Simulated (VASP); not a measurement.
Input of a VASP 6.6.1 run:

The input INCAR:

```
SYSTEM = Si
PREC     = Accurate       ! precision mode
ENCUT    = 600            ! plane-wave cutoff, eV
EDIFF    = 1E-6           ! SCF threshold, eV
ISMEAR   = 0              ! smearing method
SIGMA    = 0.01           ! smearing width, eV
LREAL    = .False.        ! projectors in reciprocal space
LASPH    = .True.         ! aspherical terms in the spheres
NELM     = 80             ! most SCF steps
ALGO     = Normal         ! electronic algorithm
ISIF     = 3              ! what is computed and relaxed
LWAVE    = .False.        ! write WAVECAR
LCHARG   = .False.        ! write CHGCAR
IBRION   = 2              ! ionic algorithm
NSW      = 80             ! ionic steps
EDIFFG   = -0.001         ! ionic threshold
PSTRESS  = 150.0
```

The input KPOINTS:

```
Automatic mesh
0
Gamma
  12 12 6
  0 0 0
```

Contents of POSCAR:

```
Si
1.0
    3.7101962784      0.0000000000      0.0000000000
   -1.8550981392      3.2131242301      0.0000000000
    0.0000000000      0.0000000000      6.1495873234
Si
4
Direct
    0.3333333333      0.6666666667      0.0633790302
    0.6666666667      0.3333333333      0.5633790302
    0.3333333333      0.6666666667      0.4366209698
    0.6666666667      0.3333333333      0.9366209698
```

Potentials or basis: VASP PAW LDA potentials, release 64 (Si).

Launch:

```console
$ cat potpaw_LDA.64/Si/POTCAR > POTCAR
$ mpirun -np 1 vasp_std > vasp.out
```

What does it give for the relaxed cell?

a = 3.648 Å, b = 3.648 Å, c = 6.057 Å, α = 90.00°, β = 90.00°, γ = 120.00°.

What does it give for the band gap on the k mesh?

Zero (bands 8 and 9 overlap by 0.02 eV).

What does it give for the space group after relaxing (to 0.1 Å)?

P6_3/mmc (No. 194).

Predict the relaxed volume.

17.45 Å³/atom.

Final structure:
```xyz
4
Lattice="3.6482 0.0000 0.0000 -1.8241 3.1594 0.0000 0.0000 0.0000 6.0566" Properties=species:S:1:pos:R:3 pbc="T T T"
Si    0.0000    2.1063    0.3857
Si    1.8241    1.0531    3.4140
Si    0.0000    2.1063    2.6426
Si    1.8241    1.0531    5.6709
```

Caveat: the cell is relaxed towards a set pressure, so the run minimises the enthalpy, not the energy; semilocal functionals underestimate gaps, and a narrow one can read as zero.

Run time: the LDA cell relaxation behind this (4 atoms in its input) needed 2.3 min of wall time on one MPI rank of Intel Xeon 6975P-C (Granite Rapids). The host was shared with other jobs, which can slow a run.
